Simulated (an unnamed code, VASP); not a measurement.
**CsBr: VASP beside the unnamed code**

File INCAR:

```
PREC = Accurate
ENCUT = 500
EDIFF = 1E-6
ISMEAR = 0
SIGMA = 0.01
LREAL = False
LASPH = True
NELM = 200
ALGO = Normal
ISIF = 2
LWAVE = False
LCHARG = False
MAGMOM = 0 0 0 0 0 0
LORBIT = 11
LSORBIT = True
GGA_COMPAT = False
LORBMOM = True
GGA = PS
NBANDS = 28
```

KPOINTS

```
regular mesh
0
Gamma
  6 6 6
```

The input POSCAR:

```
CsBr
1.0
    4.2401720674      0.0000000000      0.0000000000
    0.0000000000      4.2401720674      0.0000000000
    0.0000000000      0.0000000000      4.2401720674
Cs Br
1 1
Direct
    0.0023583949      0.0023583949      0.0023583949
    0.5000000000      0.5000000000      0.5000000000
```

Input for the unnamed code:

```yaml
crystal:
  lattice:
    - [4.24017206741, 0.0, 0.0]
    - [0.0, 4.24017206741, 0.0]
    - [0.0, 0.0, 4.24017206741]
  atoms:
    - { symbol: Cs, position: [0.002358394858, 0.002358394858, 0.002358394858] }
    - { symbol: Br, position: [0.5, 0.5, 0.5] }
kpoints:
  mp_grid: { grid: [6, 6, 6] }
scf:
  occupations: { method: fixed }
  convergence: { dr2_threshold: 1.0e-10 }
hamiltonian:
  xc: pbesol
  pseudopotentials: { kind: all_electron, lapw: { basis_error: 0.0005 } }
magnetization:
  noncollinear: true
  spin_orbit: true
output:
  forces: true
  stress: true
  eigenstates:
    kpoints:
      - [0.0, 0.0, 0.0]
      - [0.0, 0.5, 0.5]
      - [0.5, 0.0, 0.5]
      - [0.5, 0.5, 0.0]
      - [-0.5, -0.5, -0.5]
      - [0.0, -0.5, 0.0]
      - [0.0, 0.0, -0.5]
      - [-0.5, 0.0, 0.0]
  eigenvalues: true
```

Change from the starting cell: atom 1 moved by [0.01, 0.01, 0.01] A.

Alike in both runs: task single point; functional PBEsol; k mesh 6 × 6 × 6; non-collinear spin, spin-orbit coupling.

|  | VASP | unnamed code |
| --- | --- | --- |
| version | VASP 6.6.1 | unnamed code |
| potentials or method | VASP PAW PBE potentials, release 64 (Cs_sv, Br), cutoff 500 eV | all-electron LAPW |
| occupations | gaussian, width 0.01 eV | fixed |

|  | VASP | unnamed code | unnamed code less VASP |
| --- | --- | --- | --- |
| pressure (GPa) | 0.1 | 0.0 | -0.05 |
| rms of the force components (eV/Å) | 0.009 | 0.009 | -0.0002 |

VASP's potentials were made for PBE, not for PBEsol. Atom by atom the forces differ by 0.000 eV/Å (rms over components). The unnamed code ran all-electron here, and VASP with PAW potentials.

Cost of the runs:

|  | VASP | unnamed code |
| --- | --- | --- |
| wall time | not given | 76 s |
| run on | 1 core | 1 thread |
| processor | virtual AMD Turin | Arm Neoverse V2 |
| launch command | `mpirun -np 1 vasp_ncl > vasp.out` | `dft run input.yaml --threads 1 --pin off --max-ram 3072MiB --backend cpu --events-out ev --progress --plain --runs-dir out` |

Each time is that of a single run on a shared host, so it is rough. A time includes anything else that the run computed. The unnamed code was a development build. These times show the scale of the cost.
